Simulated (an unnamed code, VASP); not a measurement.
**LaTlCl4 in VASP and in the unnamed code**

```
CELL_PARAMETERS angstrom
-2.53478 4.39100 0.01594
7.60940 4.39036 -0.07393
2.45906 1.44836 -8.61520
ATOMIC_POSITIONS crystal
La 0.25009 0.25023 0.00020
La 0.75003 0.74973 0.99982
Tl 0.74983 0.25050 0.49935
Tl 0.24990 0.74966 0.50059
Cl 0.24993 0.14085 0.32333
Cl 0.74986 0.64355 0.32307
Cl 0.25007 0.35661 0.67693
Cl 0.75002 0.85899 0.67676
Cl 0.75012 0.38999 0.08201
Cl 0.25006 0.88952 0.07946
Cl 0.75009 0.11061 0.92030
Cl 0.25002 0.60977 0.91819
```

Change from the starting cell: cell x2, atoms moved at random (sigma 0.15 Å) and cell strained at random (1.5 %), then relaxed without symmetry.

Alike in both runs: functional PBE; k mesh 4 × 2 × 2; occupations gaussian, width 0.1 eV; no spin polarisation.

The unnamed code relaxed the structure, and its values are those at the end. VASP's run is a single point on that final structure, the one shown.

```csv
,VASP,unnamed code
version,VASP 6.6.1,unnamed code
potentials or method,"VASP PAW PBE potentials, release 64 (La, Tl_d, Cl)","scalar-relativistic, plane waves, PAW"
plane-wave cutoff (eV),520,420
valence electrons in the cell,104,104
```

The unnamed code gave:

| Property | Result |
| --- | --- |
| gap on the k mesh at the Fermi level (eV) | 3.46 |
| least direct gap on the mesh (eV) | 3.48 |
| pressure (GPa) | 0.0 |
| rms of the force components (eV/Å) | 0.004 |

**Question.** Which values does VASP return?

**Answer.** gap on the k mesh at the Fermi level (eV): 3.52; least direct gap on the mesh (eV): 3.54; pressure (GPa): -0.1; rms of the force components (eV/Å): 0.006.

Neither program's run includes spin-orbit coupling.

Cost of the runs:

|  | VASP | unnamed code |
| --- | --- | --- |
| wall time | not given | 154 s |
| run on | 1 core | 1 thread |
| processor | Intel Xeon Platinum 8488C (Sapphire Rapids) | Intel Xeon at 2.7 GHz |
| launch command | `mpirun -np 1 vasp_std > vasp.out` | `dft run input.yaml --threads 1 --pin off --max-ram 2560MiB --backend cpu --events-out ev --progress --plain --runs-dir out` |

Each time is that of a single run on a shared host, so it is rough. The unnamed code's time covers its whole relaxation, of 7 steps. The unnamed code was a development build.
